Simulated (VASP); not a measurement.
Crystal: GdN.

```xyz
2
Lattice="0.0000 2.4995 2.4995 2.4995 0.0000 2.4995 2.4995 2.4995 0.0000" Properties=species:S:1:pos:R:3 pbc="T T T"
Gd    2.4995    2.4995    2.4995
N     0.0000    0.0000    0.0000
```

Base run:

- Program: VASP 6.6.1
- Functional: PBE
- Potentials or basis: VASP PAW PBE potentials, release 64 (Gd, N)
- Cutoff: 600 eV
- k mesh: 7 × 7 × 7
- Occupations: gaussian, width 0.05 eV
- Spin: collinear spin, ferromagnetic start
- Starting moments: [7.0, 0.0] μB
- Hubbard terms: Gd f U = 4.0 eV, J = 0.5 eV

Its results: band gap on the k mesh zero (filled and empty bands overlap); pressure -0.2 GPa.

Problem. After a change of settings the same cell gave: band gap on the k mesh zero (an odd number of electrons rules out a gap without spin polarisation); pressure -4.9 GPa. Which change was it?
A. spin from collinear spin, ferromagnetic start to no spin polarisation; further incar settings from ALGO = Normal; EDIFF = 1e-06; NBANDS = 22 to ALGO = Normal; EDIFF = 1e-06; NBANDS = 18
B. spin from collinear spin, ferromagnetic start to collinear spin; moments at the start from [7.0, 0.0] to [7.61, -0.15]
C. spin from collinear spin, ferromagnetic start to collinear spin; moments at the start from [7.0, 0.0] to [6.92, -0.13]

Solution. A.

Caveats: spin-orbit coupling is left out, which moves the levels of the heavy elements; a cell with one magnetic atom can't hold antiferromagnetic order, which such compounds often take (at least some runs); the cell stands under tension (at least some runs); an odd number of electrons without spin polarisation forces a metal (at least some runs); a magnetic or distorted state may lie lower (at least some runs); U without spin polarisation on a metal has little footing (at least some runs).

Cost: 5 timed runs behind this (PBE+U single point; inputs of 2 atoms) took 37 to 68 s of wall time each (median 54 s), on one MPI rank of Intel Xeon (Emerald Rapids) or Intel Xeon 8481C. Launch command: `mpirun -np 1 vasp_std > vasp.out`. The hosts were shared, so the times are rough.
